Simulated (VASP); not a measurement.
Write the native input for VASP 6.6.1 that does the following.

| Quantity | Value |
| --- | --- |
| Task | relaxation of cell and atoms |
| Functional | PBE |
| Potentials or basis | VASP PAW PBE potentials, release 64 (In_d, Sb, Se) |
| Cutoff | 600 eV |
| k mesh | 6 × 6 × 8 |
| Occupations | gaussian, width 0.1 eV |
| Spin | no spin polarisation |
| Dipole correction | no |
| Further INCAR settings | ALGO = Normal; EDIFF = 1e-07; IBRION = 2; EDIFFG = -0.01; NSW = 100; ISIF = 3 |

The structure of In2SbSe3 lies in POSCAR:

```
In2SbSe3
1.0
    6.4868824900      0.0000000000      0.0000000000
   -3.2434412500      5.6178050300      0.0000000000
    0.0000000000      0.0000000000      4.3925779500
In Sb Se
2 1 3
Direct
    0.3333333300      0.6666666700      0.0000000000
    0.6666666700      0.3333333300      0.0000000000
    0.0000000000      0.0000000000      0.0000000000
    0.5000000000      0.0000000000      0.5000000000
    0.0000000000      0.5000000000      0.5000000000
    0.5000000000      0.5000000000      0.5000000000
```

The cell was generated, and may not be a known phase.

These files were run (other wordings do the same):

INCAR

```
ALGO = Normal
EDIFF = 1E-7
EDIFFG = -0.01
ENCUT = 600
GGA = PE
IBRION = 2
ISIF = 3
ISMEAR = 0
LASPH = True
LCHARG = False
LREAL = False
LWAVE = False
NELM = 80
NSW = 100
PREC = Accurate
SIGMA = 0.1
```

KPOINTS

```
k-points
0
Gamma
  6 6 8
```

Potentials or basis: VASP PAW PBE potentials, release 64 (In_d, Sb, Se).

Run with:

```console
$ cat potpaw_PBE.64/In_d/POTCAR potpaw_PBE.64/Sb/POTCAR potpaw_PBE.64/Se/POTCAR > POTCAR
$ mpirun -np 1 vasp_std > vasp.out
```

Results of the run:

The relaxed volume is 28.50 Å³/atom. The relaxed cell is a = 7.349 Å, b = 7.349 Å, c = 3.656 Å, α = 90.00°, β = 90.00°, γ = 120.00° and the space group after relaxing (to 0.1 Å) is P6/mmm (No. 191). The energy gained by relaxing is 258.1 meV/atom and the ionic steps are 13. The pressure after relaxing is 0.0 GPa and the band gap on the k mesh is zero (an odd number of electrons rules out a gap without spin polarisation).

Caveat: a cell axis changed by over 15 % at a fixed basis, so the end point is rough; spin-orbit coupling is left out, which moves the levels of the heavy elements; an odd number of electrons without spin polarisation forces a metal; a magnetic or distorted state may lie lower.

Wall time 18 min on 1 thread of Intel(R) Xeon(R) 6975P-C (Granite Rapids) (shared host), peak memory 0.46 GiB.
